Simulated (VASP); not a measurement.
# B2C (I4_1/amd) in VASP: a series of runs, part 3 of 3

VASP 6.6.1. Earlier steps stand in the parts before.

### Step 5. Single point, PBE

This run uses another cell than the first one, of 7.36 Å³/atom.

Contents of INCAR:

```
SYSTEM = B2C
  ALGO = Normal
  EDIFF = 1E-7
  ENCUT = 520
  GGA = PE
  ISIF = 2
  ISMEAR = 0
  LASPH = .TRUE.
  LCHARG = .TRUE.
  LELF = .TRUE.
  LREAL = .FALSE.
  LVHAR = .TRUE.
  LWAVE = .FALSE.
  NBANDS = 19
  NELM = 80
  PREC = Accurate
  SIGMA = 0.1
```

Contents of KPOINTS:

```
k-points
0
G
  16 16 16
  0 0 0
```

Contents of POSCAR:

```
B2C
1.0
   -1.3691723394      1.3691723394      5.8889693893
    1.3691723394     -1.3691723394      5.8889693893
    1.3691723394      1.3691723394     -5.8889693893
B C
4 2
Direct
    0.4351405797      0.9351405797      0.5000000000
    0.0648594203      0.5648594203      0.5000000000
    0.3148594203      0.3148594203      0.0000000000
    0.6851405797      0.6851405797      0.0000000000
    0.0000000000      0.0000000000      0.0000000000
    0.7500000000      0.2500000000      0.5000000000
```

Potentials or basis: VASP PAW PBE potentials, release 64 (B, C).

Launch:

```console
cat potpaw_PBE.64/B/POTCAR potpaw_PBE.64/C/POTCAR > POTCAR
mpirun -np 1 vasp_std > vasp.out
```

OUTCAR:

```text
SYSTEM = B2C
   EDIFF = 1E-7
   ENCUT = 520
   GGA = PE
   ISIF = 2
   ISMEAR = 0
   LASPH = .TRUE.
   LREAL = .FALSE.
   NELM = 80
   PREC = Accurate

 ion  position               nearest neighbor table
   1  0.435  0.935  0.500-   5 1.57   5 1.57   3 1.97   3 1.97
   2  0.065  0.565  0.500-   5 1.57   5 1.57   4 1.97   4 1.97
   3  0.315  0.315  0.000-   6 1.57   6 1.57   1 1.97   1 1.97
   4  0.685  0.685  0.000-   6 1.57   6 1.57   2 1.97   2 1.97
   5  0.000  0.000  0.000-   2 1.57   1 1.57   2 1.57   1 1.57
   6  0.750  0.250  0.500-   3 1.57   4 1.57   3 1.57   4 1.57

  LATTYP: Found a body centered tetragonal cell.
 ALAT       =     2.7383446788
 C/A-ratio  =     4.3011162436

  Lattice vectors:

 A1 = (  -1.3691723394,   1.3691723394,   5.8889693893)
 A2 = (   1.3691723394,  -1.3691723394,   5.8889693893)
 A3 = (   1.3691723394,   1.3691723394,  -5.8889693893)

Analysis of symmetry for initial positions (statically):
=====================================================================
 Subroutine PRICEL returns:
[... 185 lines left out ...]
 cond. band min:       5.4440662178   @ k =  -0.4375   0.3750   0.0000
 fundamental gap:      0.0038029043
 Fermi energy:         5.4411398972

 k-point     1 :       0.0000    0.0000    0.0000
  band No.  band energies     occupation
      1     -10.5218      2.00000
      2      -8.7349      2.00000
      3      -4.6603      2.00000
      4       2.1170      2.00000
      5       2.2129      2.00000
      6       2.2129      2.00000
[... 505 lines left out ...]
      6       2.2361      2.00000
[... 11 lines left out ...]
     18      14.2574      0.00000
     19      17.0965      0.00000

 [... further k-points ...]

------------------------ aborting loop because EDIFF is reached ----------------------------------------

  FORCE on cell =-STRESS in cart. coord.  units (eV):
  Direction    XX          YY          ZZ          XY          YZ          ZX
  --------------------------------------------------------------------------------------
  -------------------------------------------------------------------------------------
  Total        0.0509296      0.0509296      0.0076034      0.0000000      0.0000000      0.0000000
  in kB        1.8478444      1.8478444      0.2758673      0.0000000      0.0000000      0.0000000
  external PRESSURE =       1.3238520 kB  Pullay stress =       0.0000000 kB

 VOLUME and BASIS-vectors are now :
 -----------------------------------------------------------------------------
  energy-cutoff  :      520.00
  volume of cell :       44.16
      direct lattice vectors                 reciprocal lattice vectors
    -1.369172339  1.369172339  5.888969389     0.000000000  0.365184123  0.084904500
     1.369172339 -1.369172339  5.888969389     0.365184123  0.000000000  0.084904500
     1.369172339  1.369172339 -5.888969389     0.365184123  0.365184123  0.000000000

 POSITION                                       TOTAL-FORCE (eV/Angst)
 -----------------------------------------------------------------------------------
      1.36917      0.00000      5.12506         0.000000     -0.000000     -0.013374
      1.36917      0.00000      0.76391         0.000000     -0.000000      0.013374
      0.00000      0.00000      3.70839        -0.000000      0.000000      0.013374
      0.00000      0.00000      8.06954        -0.000000      0.000000     -0.013374
      0.00000      0.00000      0.00000         0.000000      0.000000      0.000000
      0.00000      1.36917      2.94448         0.000000      0.000000     -0.000000
 -----------------------------------------------------------------------------------
    total drift:                                0.000000      0.000000      0.000000

  FREE ENERGIE OF THE ION-ELECTRON SYSTEM (eV)
  ---------------------------------------------------
  free  energy   TOTEN  =       -43.2865130967 eV

  energy  without entropy=      -43.2800896539  energy(sigma->0) =      -43.28330138
```

OSZICAR:

```text
N       E                     dE             d eps       ncg     rms          rms(c)
DAV:   1     0.304109157347E+02    0.30411E+02   -0.97556E+03 13262   0.981E+02
DAV:   2    -0.431906937071E+02   -0.73602E+02   -0.70434E+02 16889   0.185E+02
DAV:   3    -0.460782087341E+02   -0.28875E+01   -0.28575E+01 17984   0.324E+01
DAV:   4    -0.460986859642E+02   -0.20477E-01   -0.20463E-01 17776   0.291E+00
DAV:   5    -0.460988632929E+02   -0.17733E-03   -0.17730E-03 17556   0.256E-01    0.981E+00
DAV:   6    -0.434874817193E+02    0.26114E+01   -0.54615E+00 16895   0.132E+01    0.451E+00
DAV:   7    -0.433279216373E+02    0.15956E+00   -0.86911E-01 16601   0.544E+00    0.252E+00
DAV:   8    -0.432904719825E+02    0.37450E-01   -0.13992E-01 17404   0.212E+00    0.383E-01
DAV:   9    -0.432862148822E+02    0.42571E-02   -0.18103E-02 16527   0.747E-01    0.113E-01
DAV:  10    -0.432864917747E+02   -0.27689E-03   -0.12613E-03 17059   0.231E-01    0.196E-02
DAV:  11    -0.432865085782E+02   -0.16803E-04   -0.27260E-05 18224   0.366E-02    0.971E-03
DAV:  12    -0.432865130480E+02   -0.44698E-05   -0.56424E-06 16164   0.164E-02    0.115E-03
DAV:  13    -0.432865130967E+02   -0.48719E-07   -0.25859E-07 17987   0.317E-03
   1 F= -.43286513E+02 E0= -.43283301E+02  d E =-.642344E-02
```

Wall time 24 min (1 thread of AMD EPYC 7R43 (Zen 3), shared host); peak memory 0.41 GiB.

Results:

```yaml
Free_energy: -43.2865 eV
Pressure: 0.1 GPa
Largest_force: 0.013 eV/Å
Band_gap_on_the_k_mesh: zero (bands 10 and 11 overlap by 5.72 eV)
```

Forces on the atoms (eV/Å):
```
B    0.000  0.000 -0.013
B    0.000  0.000  0.013
B    0.000  0.000  0.013
B    0.000  0.000 -0.013
C    0.000  0.000  0.000
C    0.000  0.000  0.000
```

Stress tensor (GPa, compression positive):
```
0.18 0.00 0.00
0.00 0.18 0.00
0.00 0.00 0.03
```

Levels at points of the mesh, in eV from the Fermi level:
```
           k point  band 6  band 7  band 8  band 9  band 10  band 11  band 12  band 13  band 14  band 15
(0.00, 0.00, 0.00)   -3.23   -2.89   -2.89   -2.44     3.54     4.70     4.70     5.61     6.55     7.10
(0.50, 0.00, 0.00)   -5.46   -2.79   -1.82   -1.73    -0.39     1.16     3.58     8.46     8.46     8.65
(0.50, 0.50, 0.00)   -6.98   -4.02   -4.02   -3.72    -3.72    -1.60    -1.60     5.34     5.34     9.78
(0.50, 0.50, 0.50)   -3.61   -2.35   -2.35    1.51     1.51     3.88     3.88     6.11     6.11     6.94
```

### Step 6. Single point, PBE

This run uses another cell than the first one, of 7.37 Å³/atom.

Contents of INCAR:

```
SYSTEM = B2C
ALGO = Normal ; EDIFF = 1E-6
ENCUT = 520 ; GGA = PE
ISIF = 2 ; ISMEAR = 0
LASPH = .TRUE. ; LCHARG = .TRUE.
LELF = .TRUE. ; LREAL = .FALSE.
LVHAR = .TRUE. ; LWAVE = .FALSE.
NBANDS = 19 ; NELM = 100
PREC = Accurate ; SIGMA = 0.2
```

Contents of KPOINTS:

```
k-points
0
G
  8 8 8
  0 0 0
```

Contents of POSCAR:

```
B2C
1.0
   -1.3707773865      1.3707773865      5.8796997012
    1.3707773865     -1.3707773865      5.8796997012
    1.3707773865      1.3707773865     -5.8796997012
B C
4 2
Direct
    0.4351829763      0.9351829763      0.5000000000
    0.0648170237      0.5648170237      0.5000000000
    0.3148170237      0.3148170237      0.0000000000
    0.6851829763      0.6851829763      0.0000000000
    0.0000000000      0.0000000000      0.0000000000
    0.7500000000      0.2500000000      0.5000000000
```

Potentials or basis: VASP PAW PBE potentials, release 64 (B, C).

Launch:

```console
cat potpaw_PBE.64/B/POTCAR potpaw_PBE.64/C/POTCAR > POTCAR
mpirun -np 1 vasp_std > vasp.out
```

It took 3 min on 1 thread of AMD EPYC 7R13 (Zen 3), shared host; peak memory 0.27 GiB.

The run converged. Its results:

- Free energy: -43.3151 eV
- Pressure: -0.2 GPa
- Largest force: 0.011 eV/Å
- Band gap on the k mesh: zero (bands 10 and 11 overlap by 5.71 eV)

Forces in eV/Å, atoms in the order of the input:
```
B    0.000  0.000 -0.011
B    0.000  0.000  0.011
B    0.000  0.000  0.011
B    0.000  0.000 -0.011
C    0.000  0.000  0.000
C    0.000  0.000  0.000
```

Stress tensor (GPa, compression positive):
```
-0.41  0.00  0.00
 0.00 -0.41  0.00
 0.00  0.00  0.31
```

Levels at points of the mesh, in eV from the Fermi level:
| k point | band 6 | band 7 | band 8 | band 9 | band 10 | band 11 | band 12 | band 13 | band 14 | band 15 |
| --- | --- | --- | --- | --- | --- | --- | --- | --- | --- | --- |
| (0.00, 0.00, 0.00) | -3.38 | -3.05 | -3.05 | -2.55 | 3.42 | 4.54 | 4.54 | 5.44 | 6.38 | 6.94 |
| (0.50, 0.00, 0.00) | -5.59 | -2.91 | -1.98 | -1.89 | -0.50 | 1.04 | 3.42 | 8.30 | 8.31 | 8.50 |
| (0.50, 0.50, 0.00) | -7.12 | -4.15 | -4.15 | -3.85 | -3.85 | -1.73 | -1.73 | 5.21 | 5.21 | 9.66 |
| (0.50, 0.50, 0.50) | -3.76 | -2.51 | -2.51 | 1.39 | 1.39 | 3.73 | 3.73 | 5.94 | 5.94 | 6.77 |

### Step 7. Relaxation of cell and atoms, PBE

This run uses another cell than the first one, of 9.68 Å³/atom.

Contents of INCAR:

```
PREC = Accurate
ENCUT = 600
EDIFF = 1E-7
ISMEAR = 0
SIGMA = 0.2
LREAL = F
LASPH = T
NELM = 120
ALGO = Normal
ISIF = 3
LWAVE = F
LCHARG = F
GGA = PE
IBRION = 2
NSW = 36
EDIFFG = -0.08
GGA_COMPAT = F
NELMIN = 4
```

Contents of KPOINTS:

```
regular mesh
0
Gamma
  5 5 5
```

Contents of POSCAR:

```
B2C
1.0
   -2.4378662800      2.4378662800      2.4424320300
    2.4378662800     -2.4378662800      2.4424320300
    2.4378662800      2.4378662800     -2.4424320300
B C
4 2
Direct
    0.8750000000      0.1250000000      0.7500000000
    0.3750000000      0.1250000000      0.2500000000
    0.8750000000      0.6250000000      0.7500000000
    0.8750000000      0.1250000000      0.2500000000
    0.7500000000      0.2500000000      0.5000000000
    0.0000000000      0.0000000000      0.0000000000
```

Launch:

```console
cat potpaw_PBE.64/B/POTCAR potpaw_PBE.64/C/POTCAR > POTCAR
mpirun -np 1 vasp_std > vasp.out
```

It took 5.6 min on 1 thread of Intel Xeon 8481C, shared host; peak memory 0.21 GiB.

It converged, with:

```
Free energy                           : -37.6130 eV
Relaxed volume                        : 9.02 Å³/atom
Relaxed cell                          : a = 4.400 Å, b = 4.400 Å, c = 4.400 Å, α = 97.74°, β = 97.74°, γ = 136.94°
Space group after relaxing (to 0.1 Å) : I4_1/amd (No. 141)
Energy gained by relaxing             : 623.3 meV/atom
Ionic steps                           : 23
Pressure after relaxing               : -0.2 GPa
Band gap on the k mesh                : zero (bands 10 and 11 overlap by 2.35 eV)
```

Step by step:
| step | energy change (eV) | largest force (eV/Å) | pressure (GPa) | volume (Å³) |
| --- | --- | --- | --- | --- |
| 1 | 0.0000 | 0.0000 | 60.78 | 58.06 |
| 2 | -1.9173 | 0.0000 | -18.63 | 94.42 |
| 3 | -3.1764 | 0.0000 | -0.60 | 77.37 |
| 4 | -3.1764 | 0.0000 | 0.11 | 76.95 |
| 5 | -3.1818 | 0.0000 | 0.05 | 76.73 |
| 6 | -3.1991 | 0.0000 | -0.16 | 76.07 |
| 7 | -3.2367 | 0.0000 | -0.75 | 74.68 |
| 8 | -3.3202 | 0.0000 | -2.64 | 71.62 |
| 9 | -3.4573 | 0.0000 | -9.30 | 64.41 |
| 10 | -3.4582 | 0.0000 | -9.34 | 64.36 |
| 11 | -3.4609 | 0.0000 | -9.45 | 64.21 |
| 12 | -3.4665 | 0.0000 | -9.69 | 63.92 |
| 13 | -3.4778 | 0.0000 | -10.18 | 63.34 |
| 14 | -3.5003 | 0.0000 | -11.19 | 62.15 |
| 15 | -3.5282 | 0.0000 | -13.06 | 59.69 |
| 16 | -3.5626 | 0.0000 | -12.31 | 58.84 |
| 17 | -3.6391 | 0.0000 | -9.69 | 56.33 |
| 18 | -3.6212 | 0.0000 | -2.30 | 51.39 |
| 19 | -3.6643 | 0.0000 | -6.99 | 54.25 |
| 20 | -3.6891 | 0.0000 | -5.82 | 54.23 |
| 21 | -3.7339 | 0.0000 | -2.13 | 54.16 |
| 22 | -3.6889 | 0.0000 | 6.05 | 53.94 |
| 23 | -3.7397 | 0.0000 | -0.18 | 54.11 |

Final structure:
```
B C
1.0
    -2.89437    2.89437    1.61475
     2.89437   -2.89437    1.61475
     2.89437    2.89437   -1.61475
B C
4 2
Direct
  0.87500 0.12500 0.75000
  0.37500 0.12500 0.25000
  0.87500 0.62500 0.75000
  0.87500 0.12500 0.25000
  0.75000 0.25000 0.50000
  0.00000 0.00000 0.00000
```

Levels at points of the mesh, in eV from the Fermi level:
```tsv
k point	band 6	band 7	band 8	band 9	band 10	band 11	band 12	band 13	band 14
(0.00, 0.00, 0.00)	-9.05	-6.06	-5.27	-3.69	0.05	1.08	1.08	1.25	2.80
```

Caveat: the k points lie up to 0.45 Å⁻¹ apart in the final cell, too coarse for converged energies and pressures of a metal.

### Step 8. The runs side by side

| task | spin | cell | k mesh | cutoff (eV) | smearing | gap on the mesh (eV) | pressure (GPa) | relaxed volume (Å³/atom) | largest force (eV/Å) |
| --- | --- | --- | --- | --- | --- | --- | --- | --- | --- |
| relaxation of cell and atoms | off | relaxed from a = 6.529 Å, angles 155.3, 155.3, 35.2°, 6 atoms, atomic positions A | 8 × 8 × 8 | 600 | gaussian 0.2 eV | none | 0.0 | 7.35 | - |
| single point | off | a = 2.738, b = 5.477, c = 6.199 Å, angles 102.8, 102.8, 90.0°, 12 atoms, atomic positions B | 8 × 4 × 8 | 520 | gaussian 0.2 eV | none | 0.1 | - | - |
| single point | collinear | a = 6.191 Å, angles 154.4, 154.4, 36.5°, 6 atoms, atomic positions C | 8 × 8 × 8 | 520 | gaussian 0.1 eV | none | -0.2 | - | 0.01 |
| single point | off | a = 6.199 Å, angles 154.5, 154.5, 36.4°, 6 atoms, atomic positions C | 16 × 16 × 16 | 520 | gaussian 0.1 eV | none | 0.1 | - | 0.01 |
| single point | off | a = 6.191 Å, angles 154.4, 154.4, 36.5°, 6 atoms, atomic positions C | 8 × 8 × 8 | 520 | gaussian 0.2 eV | none | -0.2 | - | 0.01 |
| relaxation of cell and atoms | off | relaxed from a = 4.225 Å, angles 109.5, 109.5, 109.4°, 6 atoms, atomic positions D | 5 × 5 × 5 | 600 | gaussian 0.2 eV | none | -0.2 | 9.02 | - |

Alike in all rows: level PBE; potentials or basis VASP PAW PBE potentials, release 64 (B, C).

Caveats: some runs use coarse meshes.

Total energies depend on the potentials used, so only differences within one code and one set of settings carry meaning.

The gap in the log of VASP goes by the Fermi energy; the results here count the filled bands.